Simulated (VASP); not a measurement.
# NbBiF (P3m1) in VASP: single point with PBE

Aim: the single point of NbBiF with PBE.

Everything below comes from runs of VASP 6.6.1. Logs are shortened: lines on timing, memory, paths and dates and some standing lists are left out, and cuts for length are marked.

## (1) The cell of the first run

The structure is trigonal, space group P3m1 (No. 156). The conventional cell has a = 4.221 Å, b = 4.221 Å, c = 4.563 Å, α = 90.00°, β = 90.00°, γ = 120.00°. Within 3.5 Å of Nb (site symmetry 3m) lie 3 Bi at 2.46 Å and 6 F at 3.25 to 3.43 Å. Within 3.3 Å of Bi (site symmetry 3m) lie 3 Nb at 2.46 Å and 3 F at 3.19 Å. Within 4.3 Å of F (site symmetry 3m) lie 6 Bi at 3.19 to 3.50 Å and 6 Nb at 3.25 to 3.43 Å and 6 F at 4.22 Å.

The cell was generated, and may not be a known phase.

## (2) Single point, PBE

Contents of INCAR:

```
SYSTEM = NbBiF
  PREC = Accurate
  ENCUT = 600
  EDIFF = 1E-6
  ISMEAR = 0
  SIGMA = 0.1
  LREAL = .FALSE.
  LASPH = .TRUE.
  NELM = 120
  ALGO = Normal
  ISIF = 2
  LWAVE = .FALSE.
  LCHARG = .TRUE.
  GGA = PE
  LELF = .TRUE.
  LVHAR = .TRUE.
  NBANDS = 24
  GGA_COMPAT = .FALSE.
```

Contents of KPOINTS:

```
regular mesh
0
G
  6 6 4
  0 0 0
```

Contents of POSCAR:

```
NbBiF
1.0
    4.2213609000      0.0000000000      0.0000000000
   -2.1106804500      3.6558057700      0.0000000000
    0.0000000000      0.0000000000      4.5633234100
Nb Bi F
1 1 1
Direct
    0.3333333300      0.6666666700      0.5355600100
    0.6666666700      0.3333333300      0.4576970000
    0.0000000000      0.0000000000      0.0067440000
```

Potentials or basis: VASP PAW PBE potentials, release 64 (Nb_sv, Bi_d, F).

Started as:

```bash
$ cat potpaw_PBE.64/Nb_sv/POTCAR potpaw_PBE.64/Bi_d/POTCAR potpaw_PBE.64/F/POTCAR > POTCAR
$ mpirun -np 1 vasp_std > vasp.out
```

OUTCAR:

```text
SYSTEM = NbBiF
   PREC = Accurate
   ENCUT = 600
   EDIFF = 1E-6
   ISMEAR = 0
   LREAL = .FALSE.
   LASPH = .TRUE.
   NELM = 120
   ISIF = 2
   GGA = PE

 ion  position               nearest neighbor table
   1  0.333  0.667  0.536-   2 2.46   2 2.46   2 2.46
   2  0.667  0.333  0.458-   1 2.46   1 2.46   1 2.46
   3  0.000  0.000  0.007-

  LATTYP: Found a hexagonal cell.
 ALAT       =     4.2213609000
 C/A-ratio  =     1.0810076461

  Lattice vectors:

 A1 = (   4.2213609000,   0.0000000000,   0.0000000000)
 A2 = (  -2.1106804500,   3.6558057700,   0.0000000000)
 A3 = (   0.0000000000,   0.0000000000,   4.5633234100)

Analysis of symmetry for initial positions (statically):
=====================================================================
 Subroutine PRICEL returns:
 Original cell was already a primitive cell.

 Routine SETGRP: Setting up the symmetry group for a
 hexagonal supercell.

 Subroutine GETGRP returns: Found  6 space group operations
 (whereof  6 operations were pure point group operations)
 out of a pool of 24 trial point group operations.

The static configuration has the point symmetry C_3v.

Analysis of symmetry for dynamics (positions and initial velocities):
=====================================================================
 Subroutine PRICEL returns:
 Original cell was already a primitive cell.

 Routine SETGRP: Setting up the symmetry group for a
 hexagonal supercell.

 Subroutine GETGRP returns: Found  6 space group operations
 (whereof  6 operations were pure point group operations)
 out of a pool of 24 trial point group operations.

The dynamic configuration has the point symmetry C_3v.

 Subroutine INISYM returns: Found  6 space group operations
 (whereof  6 operations are pure point group operations),
 and found     1 'primitive' translations

----------------------------------------------------------------------------------------

                                     Primitive cell

  volume of cell :      70.4234

  direct lattice vectors                    reciprocal lattice vectors
     4.221360900  0.000000000  0.000000000     0.236890430  0.136768754  0.000000000
    -2.110680450  3.655805770  0.000000000     0.000000000  0.273537508  0.000000000
     0.000000000  0.000000000  4.563323410     0.000000000  0.000000000  0.219138534

  length of vectors
     4.221360900  4.221360893  4.563323410     0.273537508  0.273537508  0.219138534

  position of ions in fractional coordinates (direct lattice)
     0.333333330  0.666666670  0.535560010
     0.666666670  0.333333330  0.457697000
     0.000000000  0.000000000  0.006744000

  ion indices of the primitive-cell ions
   primitive index   ion index
                 1           1
                 2           2
                 3           3

----------------------------------------------------------------------------------------

 KPOINTS: regular mesh

Automatic generation of k-mesh.
 Grid dimensions read from file:
 generate k-points for:    6    6    4

 Generating k-lattice:

  Cartesian coordinates                     Fractional coordinates (reciprocal lattice)
     0.039481738  0.022794792  0.000000000     0.166666667  0.000000000  0.000000000
     0.000000000  0.045589585  0.000000000     0.000000000  0.166666667  0.000000000
     0.000000000  0.000000000  0.054784633     0.000000000  0.000000000  0.250000000

  Length of vectors
     0.045589585  0.045589585  0.054784633

  Shift w.r.t. Gamma in fractional coordinates (k-lattice)
     0.000000000  0.000000000  0.000000000

 Subroutine IBZKPT returns following result:
 ===========================================

 Found     24 irreducible k-points:

 Following reciprocal coordinates:
            Coordinates               Weight
  0.000000  0.000000  0.000000      1.000000
  0.166667  0.000000  0.000000      6.000000
  0.333333 -0.000000  0.000000      6.000000
  0.500000  0.000000  0.000000      3.000000
  0.166667  0.166667  0.000000      6.000000
  0.333333  0.166667  0.000000     12.000000
[... 16 lines left out ...]
  0.333333  0.166667  0.500000     12.000000
  0.333333  0.333333  0.500000      2.000000
   k-points           NKPTS =     24   k-points in BZ     NKDIM =     24   number of bands    NBANDS=     24
   number of dos      NEDOS =    301   number of ions     NIONS =      3
   total plane-waves  NPLWV =  46656
   dimension x,y,z NGX =    36 NGY =   36 NGZ =   36
   dimension x,y,z NGXF=    72 NGYF=   72 NGZF=   72
   ions per type =               1   1   1
   NGX,Y,Z   is equivalent  to a cutoff of  14.18, 14.18, 13.12 a.u.
   NGXF,Y,Z  is equivalent  to a cutoff of  28.36, 28.36, 26.23 a.u.
 SYSTEM =  NbBiF
   PREC   = accura    normal or accurate (medium, high low for compatibility)
   ISTART =      0    job   : 0-new  1-cont  2-samecut
   ICHARG =      2    charge: 1-file 2-atom 10-const
   ISPIN  =      1    spin polarized calculation?
   LNONCOLLINEAR =      F non collinear calculations
   LSORBIT =      F    spin-orbit coupling
   LASPH  =      T    aspherical Exc in radial PAW
   ENCUT  =  600.0 eV  44.10 Ry    6.64 a.u.   8.43  8.43  9.11*2*pi/ulx,y,z
   NELM   =    120;   NELMIN=  2; NELMDL= -5     # of ELM steps
   EDIFF  = 0.1E-05   stopping-criterion for ELM
   LREAL  =      F    real-space projection
   EDIFFG = 0.1E-04   stopping-criterion for IOM
   NSW    =      0    number of steps for IOM
   IBRION =     -1    ionic relax: 0-MD 1-quasi-New 2-CG
   NFREE  =      0    steps in history (QN), initial steepest desc. (CG)
   ISIF   =      2    stress and relaxation
   ISYM   =      2    0-nonsym 1-usesym 2-fastsym
   POTIM  = 0.5000    time-step for ionic-motion
   TEBEG  =    0.0;   TEEND  =   0.0 temperature during run
   PSTRESS=    0.0 pullay stress
   NELECT =      35.0000    total number of electrons
   NUPDOWN=      -1.0000    fix difference up-down
   EMIN   =  10.00;   EMAX   =-10.00  energy-range for DOS
   EFERMI =   0.00;   METHOD = LEGACY
   ISMEAR =     0;   SIGMA  =   0.10  broadening in eV -4-tet -1-fermi 0-gaus
   EFERMI_NEDOS =   21; number of points for ismear=-14 and -15
   IALGO  =     38    algorithm
   IMIX   =      4    mixing-type and parameters
     AMIX     =   0.40;   BMIX     =  1.00
     AMIX_MAG =   1.60;   BMIX_MAG =  1.00
  volume/ion in A,a.u.               =      23.47       158.41
  Fermi-wavevector in a.u.,A,eV,Ry     =   1.296757  2.450515 22.879263  1.681578
  Thomas-Fermi vector in A             =   2.428193
   LORBIT       =      0    0 simple, 1 ext, 2 COOP (PROOUT), +10 PAW based schemes
   GGA     = PE    functional components
   LHFCALC =     F    Hartree Fock is set to
   AEXX    =    0.0000 exact exchange contribution
   IVDW    =     0    specifies the selected vdW correction
   LEPSILON=     F    determine dielectric tensor
   LRPA    =     F    only Hartree local field effects (RPA)
 non-spin polarized calculation
 Gauss-broadening in eV      SIGMA  =   0.10
  energy-cutoff  :      600.00
  volume of cell :       70.42
 maximum number of plane-waves:      2389
 NGX is ok and might be reduce to    36
   NGX = 17   NGY = 17   NGZ = 19

 number of electron      35.0000003 magnetization

 Free energy of the ion-electron system (eV)
  ---------------------------------------------------
  ext. energy  EPLUGINS =         0.00000000
  ---------------------------------------------------
  free energy    TOTEN  =       -13.06253295 eV

  energy without entropy =      -13.02053432  energy(sigma->0) =      -13.04153364

 E-fermi :   5.6458     XC(G=0):  -9.6772

 val. band max:        5.6300839092   @ k =   0.3333   0.1667   0.5000
 cond. band min:       5.6474602276   @ k =   0.3333   0.1667   0.2500
 fundamental gap:      0.0173763184
 Fermi energy:         5.6457789322

 k-point     1 :       0.0000    0.0000    0.0000
  band No.  band energies     occupation
      1     -49.7938      2.00000
      2     -26.0956      2.00000
      3     -26.0956      2.00000
      4     -25.9768      2.00000
      5     -17.0662      2.00000
      6     -17.0165      2.00000
[... 16 lines left out ...]
     23      11.4925      0.00000
     24      12.3400      0.00000

 k-point     2 :       0.1667    0.0000    0.0000
  band No.  band energies     occupation
      1     -49.7930      2.00000
      2     -26.0987      2.00000
      3     -26.0884      2.00000
      4     -25.9763      2.00000
      5     -17.0732      2.00000
      6     -17.0194      2.00000
[... 16 lines left out ...]
     23      11.5466      0.00000
     24      12.2722      0.00000

 k-point     3 :       0.3333   -0.0000    0.0000
  band No.  band energies     occupation
      1     -49.7915      2.00000
      2     -26.1047      2.00000
      3     -26.0740      2.00000
      4     -25.9754      2.00000
      5     -17.1099      2.00000
      6     -17.0300      2.00000
[... 16 lines left out ...]
     23      12.2010      0.00000
     24      12.9931      0.00000

 k-point     4 :       0.5000    0.0000    0.0000
  band No.  band energies     occupation
      1     -49.7907      2.00000
      2     -26.1077      2.00000
      3     -26.0668      2.00000
      4     -25.9750      2.00000
      5     -17.1411      2.00000
      6     -17.0425      2.00000
[... 16 lines left out ...]
     23      12.3549      0.00000
     24      13.4471      0.00000

 k-point     5 :       0.1667    0.1667    0.0000
  band No.  band energies     occupation
      1     -49.7919      2.00000
      2     -26.1028      2.00000
      3     -26.0780      2.00000
      4     -25.9757      2.00000
      5     -17.0940      2.00000
      6     -17.0315      2.00000
[... 451 lines left out ...]
 k-point    22 :       0.1667    0.1667    0.5000
  band No.  band energies     occupation
      1     -49.7917      2.00000
      2     -26.1024      2.00000
      3     -26.0777      2.00000
      4     -25.9802      2.00000
      5     -17.0913      2.00000
      6     -17.0340      2.00000
[... 16 lines left out ...]
     23      11.0003      0.00000
     24      13.7763      0.00000

 k-point    23 :       0.3333    0.1667    0.5000
  band No.  band energies     occupation
      1     -49.7906      2.00000
      2     -26.1061      2.00000
      3     -26.0673      2.00000
      4     -25.9796      2.00000
      5     -17.1267      2.00000
      6     -17.0656      2.00000
[... 16 lines left out ...]
     23      10.0615      0.00000
     24      14.8467      0.00000

 k-point    24 :       0.3333    0.3333    0.5000
  band No.  band energies     occupation
      1     -49.7902      2.00000
      2     -26.1064      2.00000
      3     -26.0643      2.00000
      4     -25.9797      2.00000
      5     -17.1116      2.00000
      6     -17.1101      2.00000
[... 16 lines left out ...]
     23       9.7818      0.00000
     24      14.5015      0.00000

------------------------ aborting loop because EDIFF is reached ----------------------------------------

  FORCE on cell =-STRESS in cart. coord.  units (eV):
  Direction    XX          YY          ZZ          XY          YZ          ZX
  --------------------------------------------------------------------------------------
  -------------------------------------------------------------------------------------
  Total       14.1274153     14.1274152     -2.0184041      0.0000000      0.0000000      0.0000000
  in kB      321.4078266    321.4078252    -45.9199985      0.0000000      0.0000000      0.0000000
  external PRESSURE =     198.9652178 kB  Pullay stress =       0.0000000 kB

 VOLUME and BASIS-vectors are now :
 -----------------------------------------------------------------------------
  energy-cutoff  :      600.00
  volume of cell :       70.42
      direct lattice vectors                 reciprocal lattice vectors
     4.221360900  0.000000000  0.000000000     0.236890430  0.136768754  0.000000000
    -2.110680450  3.655805770  0.000000000     0.000000000  0.273537508  0.000000000
     0.000000000  0.000000000  4.563323410     0.000000000  0.000000000  0.219138534

 POSITION                                       TOTAL-FORCE (eV/Angst)
 -----------------------------------------------------------------------------------
     -0.00000      2.43720      2.44393        -0.000000      0.000000      2.570866
      2.11068      1.21860      2.08862        -0.000000     -0.000000     -2.009466
      0.00000      0.00000      0.03078         0.000000     -0.000000     -0.561400
 -----------------------------------------------------------------------------------
    total drift:                                0.000021     -0.000012     -0.000128

  FREE ENERGIE OF THE ION-ELECTRON SYSTEM (eV)
  ---------------------------------------------------
  free  energy   TOTEN  =       -13.0625329530 eV

  energy  without entropy=      -13.0205343170  energy(sigma->0) =      -13.04153364
```

Wall time 43 s (1 thread of Intel Xeon 8481C, shared host); peak memory 0.24 GiB.

What came out:

* Free energy: -13.0625 eV
* Pressure: 19.9 GPa
* Largest force: 2.571 eV/Å
* Band gap on the k mesh: zero (an odd number of electrons rules out a gap without spin polarisation)

Forces on the atoms (eV/Å):
```
Nb   0.000  0.000  2.571
Bi   0.000  0.000 -2.009
F    0.000  0.000 -0.561
```

Levels at points of the mesh, in eV from the Fermi level:
| k point | band 13 | band 14 | band 15 | band 16 | band 17 | band 18 | band 19 | band 20 | band 21 | band 22 |
| --- | --- | --- | --- | --- | --- | --- | --- | --- | --- | --- |
| (0.00, 0.00, 0.00) | -3.73 | -3.68 | -2.56 | -2.56 | -1.09 | 0.16 | 0.16 | 0.97 | 4.65 | 5.85 |
| (0.50, 0.00, 0.00) | -3.49 | -3.31 | -3.05 | -1.45 | -1.38 | -0.03 | 0.03 | 0.48 | 2.26 | 3.01 |
| (0.00, 0.00, 0.50) | -3.26 | -3.15 | -3.09 | -3.09 | -2.25 | 0.07 | 0.07 | 0.93 | 5.50 | 6.45 |
| (0.50, 0.00, 0.50) | -4.07 | -3.30 | -2.15 | -1.44 | -1.43 | 0.09 | 0.49 | 0.88 | 2.07 | 2.38 |

Caveat: the stress differs along the axes, from -5 to 32 GPa; spin-orbit coupling is left out, which moves the levels of the heavy elements; forces of over 1 eV/Å act on the atoms, so gaps and moduli don't describe the material at rest.
